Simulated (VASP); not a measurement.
Input of a VASP 6.6.1 run:

POSCAR

```
BN
1.0
    2.4883437603      0.0000000000      0.0000000000
   -1.2441718801      2.1549689098      0.0000000000
    0.0000000000      0.0000000000      6.4954828800
B N
2 2
Direct
    0.3335905393      0.6664094607      0.2500000000
    0.6664094607      0.3335905393      0.7500000000
    0.3342207759      0.6657792241      0.7500000000
    0.6657792241      0.3342207759      0.2500000000
```

The input INCAR.step1:

```
SYSTEM = BN
PREC     = Accurate       ! precision mode
ENCUT    = 660            ! plane-wave cutoff, eV
ISMEAR   = -1             ! smearing method
SIGMA    = 0.01           ! smearing width, eV
LREAL    = .FALSE.        ! projectors in reciprocal space
LASPH    = .TRUE.         ! aspherical terms in the spheres
NELM     = 120            ! most SCF steps
NBANDS   = 16             ! bands
ISYM     = 0            
GGA      = PE             ! functional
ALGO     = Normal         ! electronic algorithm
EDIFF    = 1E-5           ! SCF threshold, eV
LWAVE    = .TRUE.         ! write WAVECAR
LCHARG   = .FALSE.        ! write CHGCAR
GGA_COMPAT= .FALSE.
```

The input INCAR.step2:

```
SYSTEM = BN
PREC     = Accurate       ! precision mode
ENCUT    = 660            ! plane-wave cutoff, eV
EDIFF    = 1E-6           ! SCF threshold, eV
ISMEAR   = -1             ! smearing method
SIGMA    = 0.01           ! smearing width, eV
LREAL    = .FALSE.        ! projectors in reciprocal space
LASPH    = .TRUE.         ! aspherical terms in the spheres
NELM     = 120            ! most SCF steps
ALGO     = Normal         ! electronic algorithm
ISIF     = 2              ! what is computed and relaxed
LWAVE    = .FALSE.        ! write WAVECAR
LCHARG   = .TRUE.         ! write CHGCAR
METAGGA  = R2SCAN         ! meta-GGA
LMIXTAU  = .TRUE.       
LELF     = .TRUE.         ! ELF
LVHAR    = .TRUE.       
NBANDS   = 16             ! bands
ISYM     = 0            
ISTART   = 1            
GGA_COMPAT= .FALSE.
```

KPOINTS

```
Automatic mesh
0
Gamma
  3 3 1
  0.25 0.25 0.25
```

Potentials or basis: VASP PAW PBE potentials, release 64 (B, N).

Run with:

```sh
$ cat potpaw_PBE.64/B/POTCAR potpaw_PBE.64/N/POTCAR > POTCAR
$ cp INCAR.step1 INCAR
$ mpirun -np 1 vasp_std > vasp.out
$ cp INCAR.step2 INCAR
$ mpirun -np 1 vasp_std > vasp.out
```

Question: Predict the pressure.

Answer: 5.1 GPa.

Question: What does it give for the largest force?

Answer: 0.216 eV/Å.

Question: Predict the band gap on the k mesh.

Answer: 5.45 eV.

Forces on the atoms (eV/Å):
```
B   -0.187  0.108  0.000
B    0.187 -0.108  0.000
N   -0.187  0.108  0.000
N    0.187 -0.108  0.000
```

Caveat: the stress differs along the axes, from 1 to 7 GPa; the PAW data sets were made with another functional, which shifts forces and pressure a little; a shifted mesh leaves out Γ, where band edges can lie. A k mesh can miss the band edges.

Cost: the r2SCAN single point behind this (4 atoms in its input) needed 2.7 min on one MPI rank of Intel Xeon 8481C. The host was shared with other jobs.
